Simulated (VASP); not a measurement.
Wanted: the native input for a VASP 6.6.1 run.

```yaml
Task: single point
Functional: PBEsol
Potentials_or_basis: VASP PAW PBE potentials, release 64 (Ti_sv)
Cutoff: 400 eV
k_mesh: 13 × 13 × 13
Occupations: methfessel-paxton, width 0.05 eV
Spin: no spin polarisation
Dipole_correction: no
k_mesh_for_the_DOS: 20 × 20 × 20
Occupations_for_the_DOS: tetrahedron
Further_INCAR_settings: ALGO = Normal; EDIFF = 1e-06; NBANDS = 12
```

Ti:

```
Ti
1.0
     0.00000    2.03000    2.03000
     2.03000    0.00000    2.03000
     2.03000    2.03000    0.00000
Ti
1
Direct
  0.00000 0.00000 0.00000
```

This isn't the form of Ti at room conditions, which is hcp.

These files were run (other wordings do the same):

POSCAR

```
Ti
1.0
    0.0000000000      2.0300000000      2.0300000000
    2.0300000000      0.0000000000      2.0300000000
    2.0300000000      2.0300000000      0.0000000000
Ti
1
Direct
    0.0000000000      0.0000000000      0.0000000000
```

INCAR.step1

```
PREC = Accurate
ENCUT = 400
EDIFF = 1E-6
ISMEAR = 1
SIGMA = 0.05
LREAL = F
LASPH = T
NELM = 120
ALGO = Normal
ISIF = 2
LWAVE = F
LCHARG = T
LMAXMIX = 4
GGA = PS
NBANDS = 12
GGA_COMPAT = F
NEDOS = 2001
LORBIT = 11
```

KPOINTS.step1

```
regular mesh
0
Gamma
  13 13 13
```

INCAR.step2

```
PREC = Accurate
ENCUT = 400
EDIFF = 1E-6
ISMEAR = -5
SIGMA = 0.05
LREAL = F
LASPH = T
NELM = 120
ALGO = Normal
ISIF = 2
LWAVE = F
LCHARG = F
LMAXMIX = 4
GGA = PS
LORBIT = 10
NBANDS = 12
NEDOS = 2001
ICHARG = 11
GGA_COMPAT = F
```

KPOINTS.step2

```
regular mesh
0
Gamma
  20 20 20
```

Potentials or basis: VASP PAW PBE potentials, release 64 (Ti_sv).

Run with:

```console
$ cat potpaw_PBE.64/Ti_sv/POTCAR > POTCAR
$ cp INCAR.step1 INCAR
$ cp KPOINTS.step1 KPOINTS
$ mpirun -np 1 vasp_std > vasp.out
$ cp INCAR.step2 INCAR
$ cp KPOINTS.step2 KPOINTS
$ mpirun -np 1 vasp_std > vasp.out
```

Results of the run:

The valence electrons inside the program's atomic spheres are Ti 10.30.

Run time: 33 s on 1 thread of Intel Xeon 8481C, with other jobs on the host, peak memory 0.14 GiB.
